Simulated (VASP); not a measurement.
## SnO2: relaxation of cell and atoms with r2SCAN

SnO2:

```xyz
6
Lattice="4.7905 0.0000 0.0000 0.0000 4.7907 0.0000 0.0000 0.0000 3.2213" Properties=species:S:1:pos:R:3 pbc="T T T"
Sn    2.3952    2.3954    1.6107
Sn    0.0000    0.0000    0.0000
O     1.4652    1.4658    0.0000
O     3.8605    0.9296    1.6107
O     0.9300    3.8611    1.6107
O     3.3253    3.3250    0.0000
```

```
Program                : VASP 6.6.1
Task                   : relaxation of cell and atoms
Functional             : r2SCAN
Potentials or basis    : VASP PAW PBE potentials, release 64 (Sn_d, O)
Cutoff                 : 600 eV
k mesh                 : 6 × 6 × 8
Occupations            : gaussian, width 0.02 eV
Spin                   : no spin polarisation
Target pressure        : -2 GPa
Dipole correction      : no
Further INCAR settings : ALGO = Normal; EDIFF = 1e-06; IBRION = 2; EDIFFG = -0.008; NSW = 70; ISIF = 3
```

```
Relaxed volume                                             : 12.26 Å³/atom
Relaxed cell                                               : a = 4.784 Å, b = 4.784 Å, c = 3.214 Å, α = 90.00°, β = 90.00°, γ = 90.00°
Space group after relaxing (to 0.1 Å)                      : P4_2/mnm (No. 136)
Energy change on relaxing (the run minimises the enthalpy) : -1.1 meV/atom
Ionic steps                                                : 3
Pressure after relaxing                                    : -2.0 GPa
Band gap on the k mesh                                     : 1.63 eV
```

Step by step:
| step | energy change (eV) | largest force (eV/Å) | pressure (GPa) | volume (Å³) |
| --- | --- | --- | --- | --- |
| 1 | 0.0000 | 0.0402 | -3.16 | 73.93 |
| 2 | -0.0102 | 0.0570 | -0.33 | 72.98 |
| 3 | -0.0064 | 0.0015 | -2.02 | 73.54 |

Final structure:
```
Sn O
1.0
     4.78352    0.00000    0.00000
     0.00000    4.78376    0.00000
     0.00000    0.00000    3.21370
Sn O
2 4
Direct
  0.50000 0.50000 0.50000
  0.00000 0.00000 0.00000
  0.30598 0.30607 0.00000
  0.80598 0.19393 0.50000
  0.19402 0.80607 0.50000
  0.69402 0.69393 0.00000
```

Levels at points of the mesh, in eV from the valence-band top:
```csv
k point,band 22,band 23,band 24,band 25,band 26,band 27,band 28,band 29,band 30,band 31
"(0.00, 0.00, 0.00)",-1.22,-1.22,-0.76,-0.76,0.00,1.63,6.68,6.98,6.98,11.03
"(0.50, 0.00, 0.00)",-1.95,-1.17,-1.17,-0.62,-0.62,4.85,4.85,7.73,7.73,11.72
"(0.00, 0.50, 0.00)",-1.95,-1.17,-1.17,-0.62,-0.62,4.85,4.85,7.73,7.73,11.72
"(0.50, 0.50, 0.00)",-1.93,-1.30,-1.30,-0.91,-0.91,5.28,5.28,8.11,8.11,11.77
"(0.00, 0.00, 0.50)",-2.58,-1.63,-1.63,-1.25,-1.25,6.70,6.70,10.42,10.42,11.45
"(0.50, 0.00, 0.50)",-1.71,-1.09,-1.09,-0.70,-0.70,6.97,6.97,8.72,8.72,11.80
"(0.00, 0.50, 0.50)",-1.71,-1.09,-1.09,-0.70,-0.70,6.97,6.97,8.72,8.72,11.80
"(0.50, 0.50, 0.50)",-2.36,-0.95,-0.95,-0.84,-0.84,5.38,5.38,9.57,9.57,11.78
```

Wall time 14 min on 4 MPI ranks on Oxide Virtual Turin-like Processor (shared host), peak memory 0.33 GiB a rank.

Caveat: the cell is relaxed towards a set pressure, so the run minimises the enthalpy, not the energy; the PAW data sets were made with another functional, which shifts forces and pressure a little; spin-orbit coupling is left out, which moves the levels of the heavy elements.
